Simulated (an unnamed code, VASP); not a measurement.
## K in VASP and in the unnamed code

```
K
1.0
     4.26309   -4.26278    0.00000
     4.26309    4.26278    0.00000
     0.00000    0.00000   11.14492
K
5
Direct
  0.50000 0.00000 0.30920
  0.00000 0.50000 0.69080
  0.00000 0.50000 0.30920
  0.50000 0.00000 0.69080
  0.00000 0.00000 0.00000
```

Alike in both runs: task relaxation of cell and atoms; functional PBEsol; k mesh 6 × 6 × 4; occupations gaussian, width 0.1 eV; no spin polarisation.

|  | VASP | unnamed code |
| --- | --- | --- |
| version | VASP 6.6.1 | unnamed code |
| potentials or method | VASP PAW PBE potentials, release 64 (K_sv) | scalar-relativistic, plane waves, PAW |
| plane-wave cutoff (eV) | 600 | 420 |
| valence electrons in the cell | 45 | 45 |

```csv
,VASP,unnamed code,unnamed code less VASP
"gap on the k mesh at the Fermi level, each at its own relaxed structure (eV)",none,none,-
relaxed volume (Å³/atom),81.01,81.01,0.000
relaxed length of the cell vector where the two differ most in proportion (Å),6.029,6.029,0.0000
```

VASP's potentials were made for PBE, not for PBEsol. A gap of «none» marks a metal or a gap that the smearing closes.

Noted on VASP's run: the relaxation stopped at its first step, so nothing moved.
